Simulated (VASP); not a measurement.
Here is a VASP 6.6.1 calculation.

Contents of INCAR:

```
  ALGO = Normal
  EDIFF = 1E-7
  ENCUT = 520
  GGA = CA
  ISIF = 2
  ISMEAR = -1
  LASPH = True
  LCHARG = False
  LREAL = False
  LWAVE = False
  NBANDS = 11
  NELM = 100
  PREC = Accurate
  SIGMA = 0.05
```

The input KPOINTS:

```
k-points
0
Gamma
  5 5 5
```

File POSCAR:

```
Ba
1.0
    0.0000000000      3.0033369273      3.0033369273
    3.0033369273      0.0000000000      3.0033369273
    3.0033369273      3.0033369273      0.0000000000
Ba
1
Direct
    0.0000000000      0.0000000000      0.0000000000
```

Potentials or basis: VASP PAW LDA potentials, release 64 (Ba_sv).

Launch:

```bash
$ cat potpaw_LDA.64/Ba_sv/POTCAR > POTCAR
$ mpirun -np 1 vasp_std > vasp.out
```

Task: Estimate the band gap on the k mesh.

Result: Zero (bands 5 and 6 overlap by 0.13 eV).

Task: What does it give for the pressure?

Result: 0.1 GPa.

Caveat: the k points lie up to 0.36 Å⁻¹ apart; spin-orbit coupling is left out, which moves the levels of the heavy elements.

Time and hardware: the LDA single point behind this took 2.5 s of wall time on one MPI rank of Intel Xeon 6975P-C (Granite Rapids). The host was shared with other jobs, which can slow a run.
